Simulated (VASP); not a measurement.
# Al4N3 (F-43m) in VASP: single point with PBE

Aim: the single point of Al4N3 with PBE.

Everything below comes from runs of VASP 6.6.1. Logs are shortened: lines on timing, memory, paths and dates and some standing lists are left out, and cuts for length are marked.

## (1) The cell of the first run

The structure is cubic, space group F-43m (No. 216). The conventional cell has a = 8.377 Å, b = 8.377 Å, c = 8.377 Å, α = 90.00°, β = 90.00°, γ = 90.00°. Within 2.4 Å of Al (site symmetry 3m) lie 2 N at 1.81 to 1.82 Å. Within 4.6 Å of N (site symmetry -43m) lie 12 Al at 3.47 Å and 10 N at 3.63 to 4.19 Å. N (site symmetry -43m) has 4 Al at 1.81 Å within 2.4 Å. N (site symmetry -43m) has 4 Al at 1.82 Å within 2.4 Å.

The cell was generated, and may not be a known phase.

## (2) Single point, PBE

File INCAR:

```
PREC = Accurate
ENCUT = 600
EDIFF = 1E-6
ISMEAR = 0
SIGMA = 0.2
LREAL = F
LASPH = T
NELM = 120
ALGO = Normal
ISIF = 2
LWAVE = F
LCHARG = F
GGA = PE
NBANDS = 22
GGA_COMPAT = F
```

File KPOINTS:

```
regular mesh
0
Gamma
  4 4 4
```

File POSCAR:

```
Al4N3
1.0
    0.0000000000      4.1883348841      4.1883348841
    4.1883348841      0.0000000000      4.1883348841
    4.1883348841      4.1883348841      0.0000000000
Al N
4 3
Direct
    0.8747889681      0.8747889681      0.8747889681
    0.8747889681      0.8747889681      0.3756330956
    0.8747889681      0.3756330956      0.8747889681
    0.3756330956      0.8747889681      0.8747889681
    0.5000000000      0.5000000000      0.5000000000
    0.7500000000      0.7500000000      0.7500000000
    0.0000000000      0.0000000000      0.0000000000
```

Potentials or basis: VASP PAW PBE potentials, release 64 (Al, N).

Started as:

```console
cat potpaw_PBE.64/Al/POTCAR potpaw_PBE.64/N/POTCAR > POTCAR
mpirun -np 1 vasp_std > vasp.out
```

OUTCAR:

```text
PREC = Accurate
   ENCUT = 600
   EDIFF = 1E-6
   ISMEAR = 0
   LREAL = F
   LASPH = T
   NELM = 120
   ISIF = 2
   GGA = PE

 ion  position               nearest neighbor table
   1  0.875  0.875  0.875-   6 1.81   7 1.82   4 2.96   2 2.96   3 2.96   2 2.97   4 2.97   3 2.97

   2  0.875  0.875  0.376-   6 1.81   7 1.82   4 2.96   1 2.96   3 2.96   3 2.97   4 2.97   1 2.97

   3  0.875  0.376  0.875-   6 1.81   7 1.82   4 2.96   1 2.96   2 2.96   4 2.97   2 2.97   1 2.97

   4  0.376  0.875  0.875-   6 1.81   7 1.82   3 2.96   1 2.96   2 2.96   3 2.97   2 2.97   1 2.97

   5  0.500  0.500  0.500-
   6  0.750  0.750  0.750-   1 1.81   2 1.81   3 1.81   4 1.81
   7  0.000  0.000  0.000-   2 1.82   3 1.82   4 1.82   1 1.82

  LATTYP: Found a face centered cubic cell.
 ALAT       =     8.3766697682

  Lattice vectors:

 A1 = (   0.0000000000,   4.1883348841,   4.1883348841)
 A2 = (   4.1883348841,   0.0000000000,   4.1883348841)
 A3 = (   4.1883348841,   4.1883348841,   0.0000000000)

Analysis of symmetry for initial positions (statically):
=====================================================================
 Subroutine PRICEL returns:
 Original cell was already a primitive cell.

 Routine SETGRP: Setting up the symmetry group for a
 face centered cubic supercell.

 Subroutine GETGRP returns: Found 24 space group operations
 (whereof 24 operations were pure point group operations)
 out of a pool of 48 trial point group operations.

The static configuration has the point symmetry T_d .

Analysis of symmetry for dynamics (positions and initial velocities):
=====================================================================
 Subroutine PRICEL returns:
 Original cell was already a primitive cell.

 Routine SETGRP: Setting up the symmetry group for a
 face centered cubic supercell.

 Subroutine GETGRP returns: Found 24 space group operations
 (whereof 24 operations were pure point group operations)
 out of a pool of 48 trial point group operations.

The dynamic configuration has the point symmetry T_d .

 Subroutine INISYM returns: Found 24 space group operations
 (whereof 24 operations are pure point group operations),
 and found     1 'primitive' translations

----------------------------------------------------------------------------------------

                                     Primitive cell

  volume of cell :     146.9448

  direct lattice vectors                    reciprocal lattice vectors
     0.000000000  4.188334884  4.188334884    -0.119379184  0.119379184  0.119379184
     4.188334884  0.000000000  4.188334884     0.119379184 -0.119379184  0.119379184
     4.188334884  4.188334884  0.000000000     0.119379184  0.119379184 -0.119379184

  length of vectors
     5.923199997  5.923199997  5.923199997     0.206770812  0.206770812  0.206770812

  position of ions in fractional coordinates (direct lattice)
     0.874788968  0.874788968  0.874788968
     0.874788968  0.874788968  0.375633096
     0.874788968  0.375633096  0.874788968
     0.375633096  0.874788968  0.874788968
     0.500000000  0.500000000  0.500000000
     0.750000000  0.750000000  0.750000000
     0.000000000  0.000000000  0.000000000

  ion indices of the primitive-cell ions
   primitive index   ion index
                 1           1
                 2           2
                 3           3
                 4           4
                 5           5
                 6           6
                 7           7

----------------------------------------------------------------------------------------

 KPOINTS: regular mesh

Automatic generation of k-mesh.
 Grid dimensions read from file:
 generate k-points for:    4    4    4

 Generating k-lattice:

  Cartesian coordinates                     Fractional coordinates (reciprocal lattice)
    -0.029844796  0.029844796  0.029844796     0.250000000  0.000000000  0.000000000
     0.029844796 -0.029844796  0.029844796     0.000000000  0.250000000  0.000000000
     0.029844796  0.029844796 -0.029844796     0.000000000  0.000000000  0.250000000

  Length of vectors
     0.051692703  0.051692703  0.051692703

  Shift w.r.t. Gamma in fractional coordinates (k-lattice)
     0.000000000  0.000000000  0.000000000

 Subroutine IBZKPT returns following result:
 ===========================================

 Found      8 irreducible k-points:

 Following reciprocal coordinates:
            Coordinates               Weight
  0.000000  0.000000  0.000000      1.000000
  0.250000  0.000000  0.000000      8.000000
  0.500000  0.000000  0.000000      4.000000
  0.250000  0.250000  0.000000      6.000000
  0.500000  0.250000  0.000000     24.000000
 -0.250000  0.250000  0.000000     12.000000
  0.500000  0.500000  0.000000      3.000000
 -0.250000  0.500000  0.250000      6.000000
   k-points           NKPTS =      8   k-points in BZ     NKDIM =      8   number of bands    NBANDS=     22
   number of dos      NEDOS =    301   number of ions     NIONS =      7
   total plane-waves  NPLWV = 110592
   dimension x,y,z NGX =    48 NGY =   48 NGZ =   48
   dimension x,y,z NGXF=    96 NGYF=   96 NGZF=   96
   ions per type =               4   3
   NGX,Y,Z   is equivalent  to a cutoff of  13.47, 13.47, 13.47 a.u.
   NGXF,Y,Z  is equivalent  to a cutoff of  26.94, 26.94, 26.94 a.u.
 SYSTEM =  unknown system
   PREC   = accura    normal or accurate (medium, high low for compatibility)
   ISTART =      0    job   : 0-new  1-cont  2-samecut
   ICHARG =      2    charge: 1-file 2-atom 10-const
   ISPIN  =      1    spin polarized calculation?
   LNONCOLLINEAR =      F non collinear calculations
   LSORBIT =      F    spin-orbit coupling
   LASPH  =      T    aspherical Exc in radial PAW
   ENCUT  =  600.0 eV  44.10 Ry    6.64 a.u.  11.83 11.83 11.83*2*pi/ulx,y,z
   NELM   =    120;   NELMIN=  2; NELMDL= -5     # of ELM steps
   EDIFF  = 0.1E-05   stopping-criterion for ELM
   LREAL  =      F    real-space projection
   EDIFFG = 0.1E-04   stopping-criterion for IOM
   NSW    =      0    number of steps for IOM
   IBRION =     -1    ionic relax: 0-MD 1-quasi-New 2-CG
   NFREE  =      0    steps in history (QN), initial steepest desc. (CG)
   ISIF   =      2    stress and relaxation
   ISYM   =      2    0-nonsym 1-usesym 2-fastsym
   POTIM  = 0.5000    time-step for ionic-motion
   TEBEG  =    0.0;   TEEND  =   0.0 temperature during run
   PSTRESS=    0.0 pullay stress
   NELECT =      27.0000    total number of electrons
   NUPDOWN=      -1.0000    fix difference up-down
   EMIN   =  10.00;   EMAX   =-10.00  energy-range for DOS
   EFERMI =   0.00;   METHOD = LEGACY
   ISMEAR =     0;   SIGMA  =   0.20  broadening in eV -4-tet -1-fermi 0-gaus
   EFERMI_NEDOS =   21; number of points for ismear=-14 and -15
   IALGO  =     38    algorithm
   IMIX   =      4    mixing-type and parameters
     AMIX     =   0.40;   BMIX     =  1.00
     AMIX_MAG =   1.60;   BMIX_MAG =  1.00
  volume/ion in A,a.u.               =      20.99       141.66
  Fermi-wavevector in a.u.,A,eV,Ry     =   0.930704  1.758775 11.785489  0.866209
  Thomas-Fermi vector in A             =   2.057120
   LORBIT       =      0    0 simple, 1 ext, 2 COOP (PROOUT), +10 PAW based schemes
   GGA     = PE    functional components
   LHFCALC =     F    Hartree Fock is set to
   AEXX    =    0.0000 exact exchange contribution
   IVDW    =     0    specifies the selected vdW correction
   LEPSILON=     F    determine dielectric tensor
   LRPA    =     F    only Hartree local field effects (RPA)
 non-spin polarized calculation
 Gauss-broadening in eV      SIGMA  =   0.20
  energy-cutoff  :      600.00
  volume of cell :      146.94
 maximum number of plane-waves:      4916
   NGX = 23   NGY = 23   NGZ = 23

 number of electron      27.0000003 magnetization

 Free energy of the ion-electron system (eV)
  ---------------------------------------------------
  ext. energy  EPLUGINS =         0.00000000
  ---------------------------------------------------
  free energy    TOTEN  =       -32.85943654 eV

  energy without entropy =      -32.74907019  energy(sigma->0) =      -32.80425337

 E-fermi :   3.4951     XC(G=0):  -8.2004

 val. band max:        3.4331776251   @ k =   0.5000   0.2500   0.0000
 cond. band min:       3.5450528444   @ k =  -0.2500   0.5000   0.2500
 fundamental gap:      0.1118752193
 Fermi energy:         3.4951492583

 k-point     1 :       0.0000    0.0000    0.0000
  band No.  band energies     occupation
      1     -14.8015      2.00000
      2     -14.0779      2.00000
      3      -8.4402      2.00000
      4      -4.6323      2.00000
      5      -4.6323      2.00000
      6      -4.6323      2.00000
[... 14 lines left out ...]
     21       5.8681      0.00000
     22       9.0776      0.00000

 k-point     2 :       0.2500    0.0000    0.0000
  band No.  band energies     occupation
      1     -14.7304      2.00000
      2     -14.1562      2.00000
      3      -8.4501      2.00000
      4      -4.7241      2.00000
      5      -4.7241      2.00000
      6      -4.7180      2.00000
[... 14 lines left out ...]
     21       5.7992      0.00000
     22       8.1656      0.00000

 k-point     3 :       0.5000    0.0000    0.0000
  band No.  band energies     occupation
      1     -14.6316      2.00000
      2     -14.2620      2.00000
      3      -8.4620      2.00000
      4      -4.8005      2.00000
      5      -4.8005      2.00000
      6      -4.7723      2.00000
[... 14 lines left out ...]
     21       5.7913      0.00000
     22       7.0568      0.00000

 k-point     4 :       0.2500    0.2500    0.0000
  band No.  band energies     occupation
      1     -14.7022      2.00000
      2     -14.1867      2.00000
      3      -8.4502      2.00000
      4      -4.8370      2.00000
      5      -4.8370      2.00000
      6      -4.5350      2.00000
[... 14 lines left out ...]
     21       6.0153      0.00000
     22       7.3058      0.00000

 k-point     5 :       0.5000    0.2500    0.0000
  band No.  band energies     occupation
      1     -14.5836      2.00000
      2     -14.3122      2.00000
      3      -8.4599      2.00000
      4      -4.9591      2.00000
      5      -4.9024      2.00000
      6      -4.4943      2.00000
[... 14 lines left out ...]
     21       6.0971      0.00000
     22       6.8332      0.00000

 k-point     6 :      -0.2500    0.2500    0.0000
  band No.  band energies     occupation
      1     -14.6321      2.00000
      2     -14.2615      2.00000
      3      -8.4591      2.00000
      4      -4.9364      2.00000
      5      -4.8032      2.00000
      6      -4.5963      2.00000
[... 14 lines left out ...]
     21       6.1743      0.00000
     22       6.6400      0.00000

 k-point     7 :       0.5000    0.5000    0.0000
  band No.  band energies     occupation
      1     -14.4998      2.00000
      2     -14.3984      2.00000
      3      -8.4568      2.00000
      4      -4.9903      2.00000
      5      -4.9903      2.00000
      6      -4.3523      2.00000
[... 14 lines left out ...]
     21       6.4095      0.00000
     22       6.4095      0.00000

 k-point     8 :      -0.2500    0.5000    0.2500
  band No.  band energies     occupation
      1     -14.4997      2.00000
      2     -14.3984      2.00000
      3      -8.4617      2.00000
      4      -5.0194      2.00000
      5      -4.9339      2.00000
      6      -4.3007      2.00000
[... 14 lines left out ...]
     21       6.6812      0.00000
     22       6.8879      0.00000

------------------------ aborting loop because EDIFF is reached ----------------------------------------

  FORCE on cell =-STRESS in cart. coord.  units (eV):
  Direction    XX          YY          ZZ          XY          YZ          ZX
  --------------------------------------------------------------------------------------
  -------------------------------------------------------------------------------------
  Total        0.2866083      0.2866083      0.2866083      0.0000000      0.0000000     -0.0000000
  in kB        3.1249652      3.1249652      3.1249652      0.0000000      0.0000000     -0.0000000
  external PRESSURE =       3.1249652 kB  Pullay stress =       0.0000000 kB

 VOLUME and BASIS-vectors are now :
 -----------------------------------------------------------------------------
  energy-cutoff  :      600.00
  volume of cell :      146.94
      direct lattice vectors                 reciprocal lattice vectors
     0.000000000  4.188334884  4.188334884    -0.119379184  0.119379184  0.119379184
     4.188334884  0.000000000  4.188334884     0.119379184 -0.119379184  0.119379184
     4.188334884  4.188334884  0.000000000     0.119379184  0.119379184 -0.119379184

 POSITION                                       TOTAL-FORCE (eV/Angst)
 -----------------------------------------------------------------------------------
      7.32782      7.32782      7.32782        -0.006907     -0.006907     -0.006907
      5.23719      5.23719      7.32782         0.006907      0.006907     -0.006907
      5.23719      7.32782      5.23719         0.006907     -0.006907      0.006907
      7.32782      5.23719      5.23719        -0.006907      0.006907      0.006907
      4.18833      4.18833      4.18833         0.000000      0.000000      0.000000
      6.28250      6.28250      6.28250         0.000000      0.000000      0.000000
      0.00000      0.00000      0.00000         0.000000      0.000000      0.000000
 -----------------------------------------------------------------------------------
    total drift:                               -0.000000     -0.000000     -0.000000

  FREE ENERGIE OF THE ION-ELECTRON SYSTEM (eV)
  ---------------------------------------------------
  free  energy   TOTEN  =       -32.8594365431 eV

  energy  without entropy=      -32.7490701908  energy(sigma->0) =      -32.80425337
```

Run time: 61 s. Hardware: 1 thread of Intel Xeon (Emerald Rapids), shared host; peak memory 0.31 GiB.

Results:

```
Free energy            : -32.8594 eV
Pressure               : 0.3 GPa
Largest force          : 0.012 eV/Å
Band gap on the k mesh : zero (an odd number of electrons rules out a gap without spin polarisation)
```

Forces on the atoms (eV/Å):
```
Al  -0.007 -0.007 -0.007
Al   0.007  0.007 -0.007
Al   0.007 -0.007  0.007
Al  -0.007  0.007  0.007
N    0.000  0.000  0.000
N    0.000  0.000  0.000
N    0.000  0.000  0.000
```

Caveat: an odd number of electrons without spin polarisation forces a metal; a magnetic or distorted state may lie lower.

The gap in the log of VASP goes by the Fermi energy; the results here count the filled bands.